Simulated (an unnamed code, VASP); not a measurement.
InP in VASP and in the unnamed code

```xyz
2
Lattice="0.0000 3.1868 2.8226 2.8226 0.0000 2.8226 2.8226 3.1868 0.0000" Properties=species:S:1:pos:R:3 pbc="T T T"
In    0.0000    0.0000    0.0000
P     4.2340    4.7801    4.2340
```

Alike in both runs: task single point; functional LDA; k mesh 12 × 12 × 12; occupations gaussian, width 0.05 eV; no spin polarisation.

```csv
,VASP,unnamed code
version,VASP 6.6.1,unnamed code
potentials or method,"VASP PAW LDA potentials, release 64 (In_d, P), cutoff 520 eV","scalar-relativistic, plane waves, PAW"
valence electrons in the cell,18,18
```

|  | VASP | unnamed code | unnamed code less VASP |
| --- | --- | --- | --- |
| gap on the k mesh at the Fermi level (eV) | 0.15 | 0.12 | -0.032 |
| least direct gap on the mesh (eV) | 0.15 | 0.12 | -0.032 |
| pressure (GPa) | -2.0 | -2.1 | -0.01 |
| traceless stress, the component that is largest in VASP (GPa) | -4.45 | -4.45 | -0.002 |

LDA's correlation is that of Perdew and Zunger in VASP and of Perdew and Wang (1992) in the unnamed code.

How long it took:

|  | VASP | unnamed code |
| --- | --- | --- |
| wall time | not given | 4.9 s |
| run on | 1 core | 1 thread |
| processor | AMD EPYC 7R13 | Intel Xeon 6975P-C (Granite Rapids) |
| launch command | `mpirun -np 1 vasp_std > vasp.out` | `dft run input.yaml --threads 1 --pin off --max-ram 2048MiB --backend cpu --events-out ev --progress --plain --runs-dir out` |

Each time is that of a single run on a host shared with other jobs, which can slow it. A run may also have computed things that aren't shown. The unnamed code was a development build.
